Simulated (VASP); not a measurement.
Sc, 2 atoms in the cell. Symmetry: P6_3/mmc, No. 194, hexagonal system. Conventional cell: a = 3.230 Å, b = 3.230 Å, c = 4.986 Å, α = 90.00°, β = 90.00°, γ = 120.00°. Within 4.1 Å of Sc (site symmetry -6m2) lie 12 Sc at 3.11 to 3.23 Å. 

```yaml
Program: VASP 6.6.1
Task: single point
Functional: LDA
Potentials_or_basis: VASP PAW LDA potentials, release 64 (Sc_sv)
Cutoff: 520 eV
k_mesh: 12 × 12 × 8
Occupations: gaussian, width 0.1 eV
Spin: no spin polarisation
Dipole_correction: no
Further_INCAR_settings: ALGO = Normal; EDIFF = 1e-06; NBANDS = 18
```

Potentials or basis: VASP PAW LDA potentials, release 64 (Sc_sv).

Launch:

```bash
$ cat potpaw_LDA.64/Sc_sv/POTCAR > POTCAR
$ mpirun -np 1 vasp_std > vasp.out
```

Hardware: 1 thread of Intel(R) Xeon(R) Platinum 8259CL CPU @ 2.50GHz (Skylake/Cascade Lake), on a shared host.

**Question.** Estimate the wall time of this run.

**Answer.** Run time: 54 s on 1 thread of Intel(R) Xeon(R) Platinum 8259CL CPU @ 2.50GHz (Skylake/Cascade Lake), with other jobs on the host, peak memory 0.18 GiB. Counts: scf iterations 11, k points 95.
